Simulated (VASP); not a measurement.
A run of VASP 6.6.1 is set up as follows.

INCAR

```
PREC = Accurate ; ENCUT = 520
EDIFF = 1E-6 ; ISMEAR = 0
SIGMA = 0.1 ; LREAL = False
LASPH = True ; NELM = 80
ALGO = Fast ; ISIF = 2
LWAVE = False ; LCHARG = False
GGA = PE ; NBANDS = 26
```

KPOINTS

```
Automatic mesh
0
Gamma
  9 9 14
```

The input POSCAR:

```
Tl
1.0
    5.7037797511      0.0000000000      0.0000000000
   -2.8518898756      4.9396181621      0.0000000000
    0.0000000000      0.0000000000      3.3880332228
Tl
3
Direct
    0.0000000000      0.0000000000      0.0000000000
    0.3333333333      0.6666666667      0.5000000000
    0.6666666667      0.3333333333      0.5000000000
```

Potentials or basis: VASP PAW PBE potentials, release 64 (Tl_d).

Launch:

```sh
$ cat potpaw_PBE.64/Tl_d/POTCAR > POTCAR
$ mpirun -np 1 vasp_std > vasp.out
```

(1) Estimate the pressure.

(2) What does it give for the band gap on the k mesh?

Results:

(1) -0.1 GPa.

(2) zero (an odd number of electrons rules out a gap without spin polarisation).

Caveat: spin-orbit coupling is left out, which moves the levels of the heavy elements.

The PBE single point behind this (3 atoms in its input) took 72 s on one MPI rank of Intel Xeon 6975P-C (Granite Rapids). The host was shared with other jobs.
